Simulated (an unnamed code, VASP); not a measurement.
One calculation of MgCd2Se3, two programs

The input INCAR:

```
SYSTEM = MgCd2Se3
PREC = Accurate
ENCUT = 600
EDIFF = 1E-6
ISMEAR = 0
SIGMA = 0.02
LREAL = .FALSE.
LASPH = .TRUE.
NELM = 60
ALGO = Normal
ISIF = 3
LWAVE = .FALSE.
LCHARG = .FALSE.
GGA = PE
IBRION = 2
NSW = 100
EDIFFG = -0.01
```

Contents of KPOINTS:

```
Automatic mesh
0
G
  6 6 2
  0 0 0
```

Contents of POSCAR:

```
MgCd2Se3
1.0
    4.3457266591      0.0000000000      0.0000000000
   -2.1728633295      3.7635096847      0.0000000000
    0.0000000000      0.0000000000     21.1768804252
Mg Cd Se
2 4 6
Direct
    0.6666666667      0.3333333333      0.3320643322
    0.3333333333      0.6666666667      0.8320643322
    0.6666666667      0.3333333333      0.9985272221
    0.6666666667      0.3333333333      0.6685892559
    0.3333333333      0.6666666667      0.1685892559
    0.3333333333      0.6666666667      0.4985272221
    0.6666666667      0.3333333333      0.1252681541
    0.6666666667      0.3333333333      0.4550976755
    0.6666666667      0.3333333333      0.7954533602
    0.3333333333      0.6666666667      0.2954533602
    0.3333333333      0.6666666667      0.6252681541
    0.3333333333      0.6666666667      0.9550976755
```

Input for the unnamed code:

```yaml
crystal:
  lattice:
    - [4.3457266591, 0.0, 0.0]
    - [-2.1728633295, 3.7635096847, 0.0]
    - [0.0, 0.0, 21.1768804252]
  atoms:
    - { symbol: Mg, position: [0.6666666667, 0.3333333333, 0.3320643322] }
    - { symbol: Mg, position: [0.3333333333, 0.6666666667, 0.8320643322] }
    - { symbol: Cd, position: [0.6666666667, 0.3333333333, 0.9985272221] }
    - { symbol: Cd, position: [0.6666666667, 0.3333333333, 0.6685892559] }
    - { symbol: Cd, position: [0.3333333333, 0.6666666667, 0.1685892559] }
    - { symbol: Cd, position: [0.3333333333, 0.6666666667, 0.4985272221] }
    - { symbol: Se, position: [0.6666666667, 0.3333333333, 0.1252681541] }
    - { symbol: Se, position: [0.6666666667, 0.3333333333, 0.4550976755] }
    - { symbol: Se, position: [0.6666666667, 0.3333333333, 0.7954533602] }
    - { symbol: Se, position: [0.3333333333, 0.6666666667, 0.2954533602] }
    - { symbol: Se, position: [0.3333333333, 0.6666666667, 0.6252681541] }
    - { symbol: Se, position: [0.3333333333, 0.6666666667, 0.9550976755] }
basis:
  ecutwfc: 420
kpoints:
  mp_grid: { grid: [6, 6, 2] }
hamiltonian:
  xc: pbe
scf:
  occupations: { method: gaussian, width: 0.02 }
output:
  forces: true
  stress: true
  eigenvalues: true
  write_density: true
  write_potential: true
  elf: true
  volumetric_format: npy
relax:
  adjacent_minimum: "off"
  f_tol: 0.01
  max_steps: 80
  cell: { stress_tol: 0.05 }
```

Alike in both runs: task relaxation of cell and atoms; functional PBE; k mesh 6 × 6 × 2; occupations gaussian, width 0.02 eV; no spin polarisation.

```csv
,VASP,unnamed code
version,VASP 6.6.1,unnamed code
potentials or method,"VASP PAW PBE potentials, release 64 (Mg, Cd, Se)","scalar-relativistic, plane waves, PAW"
plane-wave cutoff (eV),600,420
valence electrons in the cell,88,196
```

VASP gave:

```
gap on the k mesh at the Fermi level, each at its own relaxed structure (eV)  : 1.00
relaxed volume (Å³/atom)                                                      : 28.89
relaxed length of the cell vector where the two differ most in proportion (Å) : 21.192
```

Estimate the unnamed code's values.

gap on the k mesh at the Fermi level, each at its own relaxed structure (eV): 1.01; relaxed volume (Å³/atom): 28.81; relaxed length of the cell vector where the two differ most in proportion (Å): 21.169.

VASP's potentials hold 88 valence electrons a cell and the unnamed code's 196, so a difference there can come from the potentials and not from the codes.

Time and hardware:

|  | unnamed code | VASP |
| --- | --- | --- |
| wall time | 6.5 min | not given |
| run on | 1 thread | 1 core |
| processor | Intel Xeon at 2.5 GHz (Skylake/Cascade Lake) | virtual AMD Turin |
| launch command | `dft run input.yaml --threads 1 --pin off --max-ram 2560MiB --backend cpu --events-out ev --progress --plain --runs-dir out` | `mpirun -np 1 vasp_std > vasp.out` |

Each run was timed once on a shared host, so it is rough. The unnamed code's time covers its whole relaxation, of 4 steps. The unnamed code was a development build. These times show the scale of the cost.
